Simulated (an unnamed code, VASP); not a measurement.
## Two plane-wave programs on TiSe2

```xyz
3
Lattice="3.6054 0.0000 0.0000 -1.8027 3.1223 0.0000 0.0000 0.0000 6.1218" Properties=species:S:1:pos:R:3 pbc="T T T"
Se    1.8027    1.0408    4.5595
Se    0.0000    2.0816    1.5623
Ti    0.0000    0.0000    0.0000
```

Alike in both runs: task single point; functional LDA; k mesh 9 × 9 × 5; occupations fermi-dirac, width 0.05 eV; no spin polarisation.

|  | VASP | unnamed code |
| --- | --- | --- |
| version | VASP 6.6.1 | unnamed code |
| potentials or method | VASP PAW LDA potentials, release 64 (Se, Ti_sv) | unnamed-code PAW |
| plane-wave cutoff (eV) | 500 | 420 |
| valence electrons in the cell | 24 | 44 |

VASP gave:

```
gap on the k mesh at the Fermi level (eV)                     : none
pressure (GPa)                                                : -8.4
traceless stress, the component that is largest in VASP (GPa) : 0.65
rms of the force components (eV/Å)                            : 0.360
```

Task: Estimate the unnamed code's values.

Result: gap on the k mesh at the Fermi level (eV): none; pressure (GPa): -8.6; traceless stress, the component that is largest in VASP (GPa): 0.64; rms of the force components (eV/Å): 0.374.

LDA's correlation is that of Perdew and Zunger in VASP and of Perdew and Wang (1992) in the unnamed code. Atom by atom the forces differ by 0.014 eV/Å (rms over components). A gap of «none» marks a metal or a gap that the smearing closes. VASP's potentials hold 24 valence electrons a cell and the unnamed code's 44, so a difference there can come from the potentials and not from the codes.

Time and hardware:

|  | VASP | unnamed code |
| --- | --- | --- |
| wall time | not given | 2.2 s |
| run on | 1 core | 2 threads |
| processor | Intel Xeon 8259CL | Arm Neoverse V2 |
| launch command | `mpirun -np 1 vasp_std > vasp.out` | `dft run input.yaml --threads 2 --pin off --max-ram 5632MiB --backend cpu --events-out ev --progress --plain --runs-dir out` |

Each time is that of a single run on a host shared with other jobs, which can slow it. A time includes anything else that the run computed. The unnamed code was a development build.
